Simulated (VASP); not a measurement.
# SbRu2 (Fd-3m) in VASP: a series of runs

Runs on SbRu2. Level: PBE. Tasks: single point, relaxation of cell and atoms.

All numbers are computed with VASP 6.6.1; they aren't measurements. Logs are shortened: lines on timing, memory, paths and dates and some standing lists are left out, and cuts for length are marked.

### Step 1. The cell of the first run

The structure is cubic, space group Fd-3m (No. 227). The conventional cell has a = 7.451 Å, b = 7.451 Å, c = 7.451 Å, α = 90.00°, β = 90.00°, γ = 90.00°. Sb (site symmetry -43m) has 12 Ru at 3.09 Å and 4 Sb at 3.23 Å within 4.1 Å. Within 3.5 Å of Ru (site symmetry -3m) lie 6 Ru at 2.63 Å and 6 Sb at 3.09 Å.

The cell was generated, and may not be a known phase.

### Step 2. Single point, PBE

The input, INCAR:

```
PREC = Accurate ; ENCUT = 520
EDIFF = 1E-7 ; ISMEAR = 0
SIGMA = 0.1 ; LREAL = False
LASPH = True ; NELM = 80
ALGO = Normal ; ISIF = 2
LWAVE = False ; LCHARG = True
GGA = PE ; LELF = True
LVHAR = True ; NBANDS = 42
```

The input, KPOINTS:

```
Automatic mesh
0
Gamma
  4 4 4
```

The input, POSCAR:

```
SbRu2
1.0
    0.0000000000      3.7257244004      3.7257244004
    3.7257244004      0.0000000000      3.7257244004
    3.7257244004      3.7257244004      0.0000000000
Sb Ru
2 4
Direct
    0.5000000000      0.5000000000      0.5000000000
    0.7500000000      0.7500000000      0.7500000000
    0.1250000000      0.1250000000      0.1250000000
    0.6250000000      0.1250000000      0.1250000000
    0.1250000000      0.1250000000      0.6250000000
    0.1250000000      0.6250000000      0.1250000000
```

Potentials or basis: VASP PAW PBE potentials, release 64 (Sb, Ru_pv).

Command:

```sh
> cat potpaw_PBE.64/Sb/POTCAR potpaw_PBE.64/Ru_pv/POTCAR > POTCAR
> mpirun -np 1 vasp_std > vasp.out
```

OUTCAR:

```text
PREC = Accurate
   ENCUT = 520
   EDIFF = 1E-7
   ISMEAR = 0
   LREAL = False
   LASPH = True
   NELM = 80
   ISIF = 2
   GGA = PE

 ion  position               nearest neighbor table
   1  0.500  0.500  0.500-   3 3.09   3 3.09   3 3.09   4 3.09   5 3.09   6 3.09   6 3.09   4 3.09
                             6 3.09   5 3.09   4 3.09   5 3.09   2 3.23   2 3.23   2 3.23   2 3.23
   2  0.750  0.750  0.750-   4 3.09   5 3.09   6 3.09   3 3.09   3 3.09   3 3.09   4 3.09   4 3.09
                             5 3.09   6 3.09   5 3.09   6 3.09   1 3.23   1 3.23   1 3.23   1 3.23
   3  0.125  0.125  0.125-   4 2.63   5 2.63   6 2.63   5 2.63   6 2.63   4 2.63   1 3.09   2 3.09
                             1 3.09   2 3.09   1 3.09   2 3.09
   4  0.625  0.125  0.125-   3 2.63   5 2.63   6 2.63   3 2.63   5 2.63   6 2.63   1 3.09   2 3.09
                             2 3.09   1 3.09   2 3.09   1 3.09
   5  0.125  0.125  0.625-   3 2.63   3 2.63   4 2.63   6 2.63   6 2.63   4 2.63   1 3.09   2 3.09
                             1 3.09   2 3.09   1 3.09   2 3.09
   6  0.125  0.625  0.125-   3 2.63   5 2.63   3 2.63   4 2.63   5 2.63   4 2.63   1 3.09   2 3.09
                             1 3.09   2 3.09   1 3.09   2 3.09

  LATTYP: Found a face centered cubic cell.
 ALAT       =     7.4514488008

  Lattice vectors:

 A1 = (   0.0000000000,   3.7257244004,   3.7257244004)
 A2 = (   3.7257244004,   0.0000000000,   3.7257244004)
 A3 = (   3.7257244004,   3.7257244004,   0.0000000000)

Analysis of symmetry for initial positions (statically):
=====================================================================
 Subroutine PRICEL returns:
 Original cell was already a primitive cell.

 Routine SETGRP: Setting up the symmetry group for a
 face centered cubic supercell.

 Subroutine GETGRP returns: Found 48 space group operations
 (whereof 24 operations were pure point group operations)
 out of a pool of 48 trial point group operations.

The static configuration has the point symmetry T_d .
 The point group associated with its full space group is O_h .

Analysis of symmetry for dynamics (positions and initial velocities):
=====================================================================
 Subroutine PRICEL returns:
 Original cell was already a primitive cell.

 Routine SETGRP: Setting up the symmetry group for a
 face centered cubic supercell.

 Subroutine GETGRP returns: Found 48 space group operations
 (whereof 24 operations were pure point group operations)
 out of a pool of 48 trial point group operations.

The dynamic configuration has the point symmetry T_d .
 The point group associated with its full space group is O_h .

 Subroutine INISYM returns: Found 48 space group operations
[... 94 lines left out ...]
   ISIF   =      2    stress and relaxation
   ISYM   =      2    0-nonsym 1-usesym 2-fastsym
   POTIM  = 0.5000    time-step for ionic-motion
   TEBEG  =    0.0;   TEEND  =   0.0 temperature during run
   PSTRESS=    0.0 pullay stress
   NELECT =      66.0000    total number of electrons
   NUPDOWN=      -1.0000    fix difference up-down
   EMIN   =  10.00;   EMAX   =-10.00  energy-range for DOS
   EFERMI =   0.00;   METHOD = LEGACY
   ISMEAR =     0;   SIGMA  =   0.10  broadening in eV -4-tet -1-fermi 0-gaus
   EFERMI_NEDOS =   21; number of points for ismear=-14 and -15
   IALGO  =     38    algorithm
   IMIX   =      4    mixing-type and parameters
     AMIX     =   0.40;   BMIX     =  1.00
     AMIX_MAG =   1.60;   BMIX_MAG =  1.00
  volume/ion in A,a.u.               =      17.24       116.33
  Fermi-wavevector in a.u.,A,eV,Ry     =   1.409404  2.663387 27.026870  1.986419
  Thomas-Fermi vector in A             =   2.531463
   LORBIT       =      0    0 simple, 1 ext, 2 COOP (PROOUT), +10 PAW based schemes
   GGA     = PE    functional components
   LHFCALC =     F    Hartree Fock is set to
   AEXX    =    0.0000 exact exchange contribution
   IVDW    =     0    specifies the selected vdW correction
   LEPSILON=     F    determine dielectric tensor
   LRPA    =     F    only Hartree local field effects (RPA)
 non-spin polarized calculation
 Gauss-broadening in eV      SIGMA  =   0.10
  energy-cutoff  :      520.00
  volume of cell :      103.43
 maximum number of plane-waves:      2788
   NGX = 19   NGY = 19   NGZ = 19

 number of electron      66.0000003 magnetization

 Free energy of the ion-electron system (eV)
  ---------------------------------------------------
  ext. energy  EPLUGINS =         0.00000000
  ---------------------------------------------------
  free energy    TOTEN  =       -41.98086675 eV

  energy without entropy =      -41.90949901  energy(sigma->0) =      -41.94518288

 E-fermi :  11.3825     XC(G=0): -12.5045

 val. band max:       11.3791108521   @ k =   0.2500   0.2500   0.0000
 cond. band min:      11.3936913777   @ k =   0.5000   0.2500   0.0000
 fundamental gap:      0.0145805256
 Fermi energy:        11.3825098657

 k-point     1 :       0.0000    0.0000    0.0000
  band No.  band energies     occupation
      1     -32.0457      2.00000
      2     -31.4373      2.00000
      3     -31.4373      2.00000
      4     -31.4373      2.00000
      5     -31.2188      2.00000
      6     -31.2188      2.00000
[... 349 lines left out ...]
     41      15.6269      0.00000
     42      15.6269      0.00000

------------------------ aborting loop because EDIFF is reached ----------------------------------------

  FORCE on cell =-STRESS in cart. coord.  units (eV):
  Direction    XX          YY          ZZ          XY          YZ          ZX
  --------------------------------------------------------------------------------------
  -------------------------------------------------------------------------------------
  Total       -0.1773190     -0.1773190     -0.1773190      0.0000000      0.0000000      0.0000000
  in kB       -2.7466518     -2.7466518     -2.7466518      0.0000000      0.0000000      0.0000000
  external PRESSURE =      -2.7466518 kB  Pullay stress =       0.0000000 kB

 VOLUME and BASIS-vectors are now :
 -----------------------------------------------------------------------------
  energy-cutoff  :      520.00
  volume of cell :      103.43
      direct lattice vectors                 reciprocal lattice vectors
     0.000000000  3.725724400  3.725724400    -0.134202090  0.134202090  0.134202090
     3.725724400  0.000000000  3.725724400     0.134202090 -0.134202090  0.134202090
     3.725724400  3.725724400  0.000000000     0.134202090  0.134202090 -0.134202090

 POSITION                                       TOTAL-FORCE (eV/Angst)
 -----------------------------------------------------------------------------------
      3.72572      3.72572      3.72572        -0.000000     -0.000000     -0.000000
      5.58859      5.58859      5.58859         0.000000      0.000000      0.000000
      0.93143      0.93143      0.93143        -0.000000      0.000000     -0.000000
      0.93143      2.79429      2.79429        -0.000000      0.000000     -0.000000
      2.79429      2.79429      0.93143        -0.000000      0.000000     -0.000000
      2.79429      0.93143      2.79429        -0.000000      0.000000     -0.000000
 -----------------------------------------------------------------------------------
    total drift:                                0.000000     -0.000000      0.000000

  FREE ENERGIE OF THE ION-ELECTRON SYSTEM (eV)
  ---------------------------------------------------
  free  energy   TOTEN  =       -41.9808667489 eV

  energy  without entropy=      -41.9094990135  energy(sigma->0) =      -41.94518288
```

stdout:

```text
POSCAR found type information on POSCAR SbRu
 POSCAR found :  2 types and       6 ions
 scaLAPACK will be used
 LDA part: xc-table for (Slater+PW92), standard interpolation
 POSCAR, INCAR and KPOINTS ok, starting setup
 FFT: planning ... GRIDC
 FFT: planning ... GRID_SOFT
 FFT: planning ... GRID
 WAVECAR not read
 entering main loop
```

Wall time 41 s (1 thread of Intel Xeon Platinum 8488C (Sapphire Rapids), shared host); peak memory 0.23 GiB.

Results:

```yaml
Free_energy: -41.9809 eV
Pressure: -0.3 GPa
Band_gap_on_the_k_mesh: zero (bands 33 and 34 overlap by 0.47 eV)
```

Caveat: the k points lie up to 0.37 Å⁻¹ apart; spin-orbit coupling is left out, which moves the levels of the heavy elements.

### Step 3. Relaxation of cell and atoms, PBE

This run uses another cell than the first one, of 18.80 Å³/atom.

The input, INCAR:

```
SYSTEM = SbRu2
PREC = Accurate ; ENCUT = 600
EDIFF = 1E-6 ; ISMEAR = 0
SIGMA = 0.1 ; LREAL = .False.
LASPH = .True. ; NELM = 100
ALGO = Fast ; ISIF = 3
LWAVE = .False. ; LCHARG = .False.
GGA = PE ; IBRION = 2
NSW = 90 ; EDIFFG = -0.04
```

The input, KPOINTS:

```
Automatic mesh
0
Gamma
  4 4 4
  0 0 0
```

POSCAR, as its differences from that of step 2:

```diff
@@ -2,5 +2,5 @@
 1.0
-    0.0000000000      3.7257244004      3.7257244004
-    3.7257244004      0.0000000000      3.7257244004
-    3.7257244004      3.7257244004      0.0000000000
+    0.0000000000      3.8351913800      3.8351913800
+    3.8351913800      0.0000000000      3.8351913800
+    3.8351913800      3.8351913800      0.0000000000
 Sb Ru
```

Potentials or basis: VASP PAW PBE potentials, release 64 (Sb, Ru_pv).

Command:

```sh
> cat potpaw_PBE.64/Sb/POTCAR potpaw_PBE.64/Ru_pv/POTCAR > POTCAR
> mpirun -np 1 vasp_std > vasp.out
```

Run time: 3.3 min. Hardware: 1 thread of Intel Xeon Platinum 8488C (Sapphire Rapids), shared host; peak memory 0.34 GiB.

It converged, with:

```
Free energy                           : -41.9863 eV
Relaxed volume                        : 17.22 Å³/atom
Relaxed cell                          : a = 5.267 Å, b = 5.267 Å, c = 5.267 Å, α = 60.00°, β = 60.00°, γ = 60.00°
Space group after relaxing (to 0.1 Å) : Fd-3m (No. 227)
Energy gained by relaxing             : 68.4 meV/atom
Ionic steps                           : 4
Pressure after relaxing               : -0.1 GPa
Band gap on the k mesh                : zero (bands 33 and 34 overlap by 0.47 eV)
```

The path:
```tsv
step	energy change (eV)	largest force (eV/Å)	pressure (GPa)	volume (Å³)
1	0.0000	0.0000	-12.68	112.82
2	0.7424	0.0000	32.37	90.23
3	-0.4101	0.0000	-0.48	103.56
4	-0.4106	0.0000	-0.09	103.33
```

Final structure:
```cif
data_structure
_symmetry_space_group_name_H-M 'P 1'
_symmetry_Int_Tables_number 1
_cell_length_a 5.2672
_cell_length_b 5.2672
_cell_length_c 5.2672
_cell_angle_alpha 60.000
_cell_angle_beta 60.000
_cell_angle_gamma 60.000
_cell_volume 103.33
loop_
_atom_site_label
_atom_site_type_symbol
_atom_site_fract_x
_atom_site_fract_y
_atom_site_fract_z
_atom_site_occupancy
Sb1 Sb 0.50000 0.50000 0.50000 1
Sb2 Sb 0.75000 0.75000 0.75000 1
Ru1 Ru 0.12500 0.12500 0.12500 1
Ru2 Ru 0.62500 0.12500 0.12500 1
Ru3 Ru 0.12500 0.12500 0.62500 1
Ru4 Ru 0.12500 0.62500 0.12500 1
```

Levels at points of the mesh, in eV from the Fermi level:
| k point | band 29 | band 30 | band 31 | band 32 | band 33 | band 34 | band 35 | band 36 | band 37 | band 38 |
| --- | --- | --- | --- | --- | --- | --- | --- | --- | --- | --- |
| (0.00, 0.00, 0.00) | -0.17 | -0.16 | -0.16 | -0.16 | 0.06 | 0.06 | 0.92 | 1.90 | 1.90 | 1.90 |
| (0.50, 0.00, 0.00) | -1.47 | -0.30 | -0.24 | -0.24 | 0.01 | 0.01 | 0.16 | 0.16 | 0.88 | 1.37 |
| (0.50, 0.50, 0.00) | -1.67 | -1.67 | -0.65 | -0.65 | -0.12 | -0.12 | 0.05 | 0.05 | 1.53 | 1.53 |

Caveat: spin-orbit coupling is left out, which moves the levels of the heavy elements.
